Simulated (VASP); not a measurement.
# Si (a cell with a defect) in VASP: a series of runs

The runs below take Si (a cell with a defect) through single point, with PBEsol.

Everything below comes from runs of VASP 6.6.1. Logs are shortened: lines on timing, memory, paths and dates and some standing lists are left out, and cuts for length are marked.

## (1) The cell of the first run

The cell holds a defect, 17 atoms: a = 7.679 Å, b = 7.679 Å, c = 7.679 Å, α = 60.00°, β = 60.00°, γ = 60.00°.

## (2) Single point, PBEsol

File INCAR:

```
SYSTEM = Si
  PREC = Accurate
  ENCUT = 400
  EDIFF = 1E-6
  ISMEAR = 0
  SIGMA = 0.02
  LREAL = .False.
  LASPH = .True.
  NELM = 120
  ALGO = Normal
  ISIF = 2
  LWAVE = .False.
  LCHARG = .False.
  GGA = PS
  NBANDS = 48
  GGA_COMPAT = .False.
```

File KPOINTS:

```
regular mesh
0
Gamma
  2 2 2
  0 0 0
```

File POSCAR:

```
Si
1.0
    0.0000000000      5.4300000000      5.4300000000
    5.4300000000      0.0000000000      5.4300000000
    5.4300000000      5.4300000000      0.0000000000
Si
17
Direct
   -0.0095156538     -0.0013473297     -0.0026049724
    0.0591378453      0.1486203499      0.1473498158
   -0.0095270718     -0.0013406998      0.5159263352
    0.1392881215      0.1094969613      0.6268341621
   -0.0095221915      0.5171938306     -0.0026056169
    0.1392894107      0.6280929098      0.1082422652
    0.0708946593      0.4780302026      0.4767734807
    0.1392931860      0.6280996317      0.6268353591
    0.4396693370      0.0217514733      0.0205369245
    0.6185461326      0.1163435543      0.1151372928
    0.5112549724     -0.0270697053      0.5091927256
    0.6185245856      0.1164034070      0.6524442910
    0.5112572744      0.5104040516     -0.0282856354
    0.6185283610      0.6536605893      0.1151904236
    0.5112710866      0.5103465930      0.5091364641
    0.6902865562      0.6048780847      0.6036616943
    0.5647040516      0.3133594843      0.3121386740
```

Potentials or basis: VASP PAW PBE potentials, release 64 (Si).

The run is started by

```sh
> cat potpaw_PBE.64/Si/POTCAR > POTCAR
> mpirun -np 1 vasp_std > vasp.out
```

OUTCAR:

```text
SYSTEM = Si
   PREC = Accurate
   ENCUT = 400
   EDIFF = 1E-6
   ISMEAR = 0
   LREAL = .False.
   LASPH = .True.
   NELM = 120
   ISIF = 2
   GGA = PS

 ion  position               nearest neighbor table
   1  0.990  0.999  0.997-   6 2.33   4 2.33  10 2.33   2 2.34
   2  0.059  0.149  0.147-   5 2.34   3 2.34   1 2.34   9 2.39  17 3.10
   3  0.990  0.999  0.516-   8 2.33   4 2.33  12 2.33   2 2.34
   4  0.139  0.109  0.627-   1 2.33   3 2.33  11 2.33   7 2.34
   5  0.990  0.517  0.997-   6 2.33   8 2.33  14 2.33   2 2.34
   6  0.139  0.628  0.108-   5 2.33   1 2.33  13 2.33   7 2.34
   7  0.071  0.478  0.477-   8 2.34   6 2.34   4 2.34  16 2.39  17 3.10
   8  0.139  0.628  0.627-   5 2.33   3 2.33  15 2.33   7 2.34
   9  0.440  0.022  0.021-  10 2.34  14 2.34  12 2.34   2 2.39
  10  0.619  0.116  0.115-   1 2.33   9 2.34  17 2.41  11 2.48  13 2.48
  11  0.511  0.973  0.509-   4 2.33  16 2.34  17 2.41  12 2.48  10 2.48
  12  0.619  0.116  0.652-   3 2.33   9 2.34  17 2.41  15 2.48  11 2.48
  13  0.511  0.510  0.972-   6 2.33  16 2.34  17 2.41  14 2.48  10 2.48
  14  0.619  0.654  0.115-   5 2.33   9 2.34  17 2.41  15 2.48  13 2.48
  15  0.511  0.510  0.509-   8 2.33  16 2.34  17 2.41  12 2.48  14 2.48
  16  0.690  0.605  0.604-  11 2.34  13 2.34  15 2.34   7 2.39
  17  0.565  0.313  0.312-  10 2.41  13 2.41  11 2.41  14 2.41  12 2.41  15 2.41   7 3.10   2 3.10

  LATTYP: Found a face centered cubic cell.
 ALAT       =    10.8600000000

  Lattice vectors:

 A1 = (   0.0000000000,   5.4300000000,   5.4300000000)
 A2 = (   5.4300000000,   0.0000000000,   5.4300000000)
 A3 = (   5.4300000000,   5.4300000000,   0.0000000000)

Analysis of symmetry for initial positions (statically):
=====================================================================
 Subroutine PRICEL returns:
 Original cell was already a primitive cell.

 Routine SETGRP: Setting up the symmetry group for a
 face centered cubic supercell.

 Subroutine GETGRP returns: Found  1 space group operations
 (whereof  1 operations were pure point group operations)
 out of a pool of 48 trial point group operations.

The static configuration has the point symmetry C_1 .

Analysis of symmetry for dynamics (positions and initial velocities):
=====================================================================
 Subroutine PRICEL returns:
 Original cell was already a primitive cell.

 Routine SETGRP: Setting up the symmetry group for a
 face centered cubic supercell.

 Subroutine GETGRP returns: Found  1 space group operations
 (whereof  1 operations were pure point group operations)
 out of a pool of 48 trial point group operations.

The dynamic configuration has the point symmetry C_1 .

 Subroutine INISYM returns: Found  1 space group operations
 (whereof  1 operations are pure point group operations),
 and found     1 'primitive' translations

----------------------------------------------------------------------------------------

                                     Primitive cell

  volume of cell :     320.2060

  direct lattice vectors                    reciprocal lattice vectors
     0.000000000  5.430000000  5.430000000    -0.092081031  0.092081031  0.092081031
     5.430000000  0.000000000  5.430000000     0.092081031 -0.092081031  0.092081031
     5.430000000  5.430000000  0.000000000     0.092081031  0.092081031 -0.092081031

  length of vectors
     7.679179644  7.679179644  7.679179644     0.159489025  0.159489025  0.159489025

  position of ions in fractional coordinates (direct lattice)
     0.990484346  0.998652670  0.997395028
     0.059137845  0.148620350  0.147349816
     0.990472928  0.998659300  0.515926335
     0.139288122  0.109496961  0.626834162
     0.990477809  0.517193831  0.997394383
     0.139289411  0.628092910  0.108242265
[... 9 lines left out ...]
     0.690286556  0.604878085  0.603661694
     0.564704052  0.313359484  0.312138674

  ion indices of the primitive-cell ions
   primitive index   ion index
                 1           1
                 2           2
                 3           3
                 4           4
                 5           5
                 6           6
[... 9 lines left out ...]
                16          16
                17          17

----------------------------------------------------------------------------------------

 KPOINTS: regular mesh

Automatic generation of k-mesh.
 Grid dimensions read from file:
 generate k-points for:    2    2    2

 Generating k-lattice:

  Cartesian coordinates                     Fractional coordinates (reciprocal lattice)
    -0.046040516  0.046040516  0.046040516     0.500000000  0.000000000  0.000000000
     0.046040516 -0.046040516  0.046040516     0.000000000  0.500000000  0.000000000
     0.046040516  0.046040516 -0.046040516     0.000000000  0.000000000  0.500000000

  Length of vectors
     0.079744512  0.079744512  0.079744512

  Shift w.r.t. Gamma in fractional coordinates (k-lattice)
     0.000000000  0.000000000  0.000000000

 Subroutine IBZKPT returns following result:
 ===========================================

 Found      8 irreducible k-points:

 Following reciprocal coordinates:
            Coordinates               Weight
  0.000000  0.000000  0.000000      1.000000
  0.500000  0.000000  0.000000      1.000000
  0.000000  0.500000  0.000000      1.000000
  0.000000  0.000000  0.500000      1.000000
  0.500000  0.500000  0.500000      1.000000
  0.500000  0.500000  0.000000      1.000000
  0.000000  0.500000  0.500000      1.000000
  0.500000  0.000000  0.500000      1.000000
   k-points           NKPTS =      8   k-points in BZ     NKDIM =      8   number of bands    NBANDS=     48
   number of dos      NEDOS =    301   number of ions     NIONS =     17
   total plane-waves  NPLWV = 125000
   dimension x,y,z NGX =    50 NGY =   50 NGZ =   50
   dimension x,y,z NGXF=   100 NGYF=  100 NGZF=  100
   ions per type =              17
   NGX,Y,Z   is equivalent  to a cutoff of  10.82, 10.82, 10.82 a.u.
   NGXF,Y,Z  is equivalent  to a cutoff of  21.65, 21.65, 21.65 a.u.
 SYSTEM =  Si
   PREC   = accura    normal or accurate (medium, high low for compatibility)
   ISTART =      0    job   : 0-new  1-cont  2-samecut
   ICHARG =      2    charge: 1-file 2-atom 10-const
   ISPIN  =      1    spin polarized calculation?
   LNONCOLLINEAR =      F non collinear calculations
   LSORBIT =      F    spin-orbit coupling
   LASPH  =      T    aspherical Exc in radial PAW
   ENCUT  =  400.0 eV  29.40 Ry    5.42 a.u.  12.52 12.52 12.52*2*pi/ulx,y,z
   NELM   =    120;   NELMIN=  2; NELMDL= -5     # of ELM steps
   EDIFF  = 0.1E-05   stopping-criterion for ELM
   LREAL  =      F    real-space projection
   EDIFFG = 0.1E-04   stopping-criterion for IOM
   NSW    =      0    number of steps for IOM
   IBRION =     -1    ionic relax: 0-MD 1-quasi-New 2-CG
   NFREE  =      0    steps in history (QN), initial steepest desc. (CG)
   ISIF   =      2    stress and relaxation
   ISYM   =      2    0-nonsym 1-usesym 2-fastsym
   POTIM  = 0.5000    time-step for ionic-motion
   TEBEG  =    0.0;   TEEND  =   0.0 temperature during run
   PSTRESS=    0.0 pullay stress
   NELECT =      68.0000    total number of electrons
   NUPDOWN=      -1.0000    fix difference up-down
   EMIN   =  10.00;   EMAX   =-10.00  energy-range for DOS
   EFERMI =   0.00;   METHOD = LEGACY
   ISMEAR =     0;   SIGMA  =   0.02  broadening in eV -4-tet -1-fermi 0-gaus
   EFERMI_NEDOS =   21; number of points for ismear=-14 and -15
   IALGO  =     38    algorithm
   IMIX   =      4    mixing-type and parameters
     AMIX     =   0.40;   BMIX     =  1.00
     AMIX_MAG =   1.60;   BMIX_MAG =  1.00
  volume/ion in A,a.u.               =      18.84       127.11
  Fermi-wavevector in a.u.,A,eV,Ry     =   0.976715  1.845724 12.979587  0.953973
  Thomas-Fermi vector in A             =   2.107356
   LORBIT       =      0    0 simple, 1 ext, 2 COOP (PROOUT), +10 PAW based schemes
   GGA     = PS    functional components
   LHFCALC =     F    Hartree Fock is set to
   AEXX    =    0.0000 exact exchange contribution
   IVDW    =     0    specifies the selected vdW correction
   LEPSILON=     F    determine dielectric tensor
   LRPA    =     F    only Hartree local field effects (RPA)
 non-spin polarized calculation
 Gauss-broadening in eV      SIGMA  =   0.02
  energy-cutoff  :      400.00
  volume of cell :      320.21
 maximum number of plane-waves:      5817
   NGX = 25   NGY = 25   NGZ = 25

 number of electron      68.0000002 magnetization

 Free energy of the ion-electron system (eV)
  ---------------------------------------------------
  ext. energy  EPLUGINS =         0.00000000
  ---------------------------------------------------
  free energy    TOTEN  =       -93.62308712 eV

  energy without entropy =      -93.62308395  energy(sigma->0) =      -93.62308554

 E-fermi :   6.5558     XC(G=0):  -9.8263

 val. band max:        6.5036234184   @ k =   0.5000   0.0000   0.0000
 cond. band min:       6.6104403837   @ k =   0.0000   0.0000   0.0000
 fundamental gap:      0.1068169652
 Fermi energy:         6.5558188447

 k-point     1 :       0.0000    0.0000    0.0000
  band No.  band energies     occupation
      1      -6.2727      2.00000
      2      -3.9005      2.00000
      3      -3.6809      2.00000
      4      -3.6809      2.00000
      5      -3.4022      2.00000
      6      -2.5696      2.00000
[... 38 lines left out ...]
     45       8.6084      0.00000
     46       8.7663      0.00000

 k-point     2 :       0.5000    0.0000    0.0000
  band No.  band energies     occupation
      1      -5.8700      2.00000
      2      -4.9202      2.00000
      3      -3.4599      2.00000
      4      -3.4599      2.00000
      5      -3.3835      2.00000
      6      -3.0173      2.00000
[... 38 lines left out ...]
     45       9.7222      0.00000
     46       9.9865      0.00000

 k-point     3 :       0.0000    0.5000    0.0000
  band No.  band energies     occupation
      1      -5.7917      2.00000
      2      -5.0557      2.00000
      3      -3.6029      2.00000
      4      -3.4966      2.00000
      5      -3.2408      2.00000
      6      -3.0536      2.00000
[... 38 lines left out ...]
     45       9.4525      0.00000
     46      10.0214      0.00000

 k-point     4 :       0.0000    0.0000    0.5000
  band No.  band energies     occupation
      1      -5.7918      2.00000
      2      -5.0557      2.00000
      3      -3.6029      2.00000
      4      -3.4966      2.00000
      5      -3.2408      2.00000
      6      -3.0536      2.00000
[... 38 lines left out ...]
     45       9.4524      0.00000
     46      10.0215      0.00000

 k-point     5 :       0.5000    0.5000    0.5000
  band No.  band energies     occupation
      1      -5.7918      2.00000
      2      -5.0557      2.00000
      3      -3.6029      2.00000
      4      -3.4966      2.00000
      5      -3.2408      2.00000
      6      -3.0536      2.00000
[... 38 lines left out ...]
     45       9.4525      0.00000
     46      10.0220      0.00000

 k-point     6 :       0.5000    0.5000    0.0000
  band No.  band energies     occupation
      1      -5.6621      2.00000
      2      -4.7493      2.00000
      3      -4.1226      2.00000
      4      -3.9341      2.00000
      5      -3.8400      2.00000
      6      -3.6345      2.00000
[... 38 lines left out ...]
     45      10.2434      0.00000
     46      10.3438      0.00000

 k-point     7 :       0.0000    0.5000    0.5000
  band No.  band energies     occupation
      1      -5.6621      2.00000
      2      -4.7493      2.00000
      3      -4.1226      2.00000
      4      -3.9341      2.00000
      5      -3.8400      2.00000
      6      -3.6345      2.00000
[... 38 lines left out ...]
     45      10.2433      0.00000
     46      10.3438      0.00000

 k-point     8 :       0.5000    0.0000    0.5000
  band No.  band energies     occupation
      1      -5.6621      2.00000
      2      -4.7493      2.00000
      3      -4.1226      2.00000
      4      -3.9341      2.00000
      5      -3.8400      2.00000
      6      -3.6345      2.00000
[... 38 lines left out ...]
     45      10.2434      0.00000
     46      10.3437      0.00000
 [bands above 46 left out]

------------------------ aborting loop because EDIFF is reached ----------------------------------------

  FORCE on cell =-STRESS in cart. coord.  units (eV):
  Direction    XX          YY          ZZ          XY          YZ          ZX
  --------------------------------------------------------------------------------------
  -------------------------------------------------------------------------------------
  Total        4.9880205      4.9880871      4.9878421      0.7869025     -0.7864561      0.7868276
  in kB       24.9579740     24.9583072     24.9570812      3.9373318     -3.9350980      3.9369571
  external PRESSURE =      24.9577875 kB  Pullay stress =       0.0000000 kB

 VOLUME and BASIS-vectors are now :
 -----------------------------------------------------------------------------
  energy-cutoff  :      400.00
  volume of cell :      320.21
      direct lattice vectors                 reciprocal lattice vectors
     0.000000000  5.430000000  5.430000000    -0.092081031  0.092081031  0.092081031
     5.430000000  0.000000000  5.430000000     0.092081031 -0.092081031  0.092081031
     5.430000000  5.430000000  0.000000000     0.092081031  0.092081031 -0.092081031

 POSITION                                       TOTAL-FORCE (eV/Angst)
 -----------------------------------------------------------------------------------
     10.83854     10.79418     10.80101        -0.001096      0.000095      0.000104
      1.60712      1.12123      1.12813         0.003335     -0.003150     -0.003711
      8.22420      8.17975     10.80099         0.000047      0.001154      0.000112
      3.99828      4.16004      1.35090        -0.000655      0.000829     -0.001145
      8.22421     10.79415      8.18666         0.000104      0.000025      0.000909
      3.99830      1.34410      4.16689        -0.000737     -0.000995      0.000903
[... 9 lines left out ...]
      6.56237      7.02614      7.03274        -0.002679      0.002427      0.002485
      3.39645      4.76126      4.76788         0.003905      0.001400      0.001570
 -----------------------------------------------------------------------------------
    total drift:                                0.000124     -0.000026     -0.000063

  FREE ENERGIE OF THE ION-ELECTRON SYSTEM (eV)
  ---------------------------------------------------
  free  energy   TOTEN  =       -93.6230871214 eV

  energy  without entropy=      -93.6230839488  energy(sigma->0) =      -93.62308554
```

It took 3.3 min on 1 thread of Intel Xeon 8481C, shared host; peak memory 0.34 GiB.

What came out:

```yaml
Free_energy: -93.6231 eV
Pressure: 2.5 GPa
Largest_force: 0.006 eV/Å
Band_gap_on_the_k_mesh: 0.11 eV
```

Forces in eV/Å, atoms in the order of the input:
```
Si  -0.001  0.000  0.000
Si   0.003 -0.003 -0.004
Si   0.000  0.001  0.000
Si  -0.001  0.001 -0.001
Si   0.000  0.000  0.001
Si  -0.001 -0.001  0.001
Si  -0.003  0.003  0.002
Si   0.001  0.001  0.001
Si   0.002 -0.002 -0.002
Si   0.002 -0.002 -0.002
Si  -0.002  0.001  0.001
Si   0.001 -0.003 -0.002
Si  -0.002  0.002  0.001
Si   0.001 -0.002 -0.003
Si  -0.002  0.001  0.001
Si  -0.003  0.002  0.002
Si   0.004  0.001  0.002
```

Caveat: the k points lie up to 0.50 Å⁻¹ apart; the PAW data sets were made with another functional, which shifts forces and pressure a little.

(Part 1 of 2 ends here.)
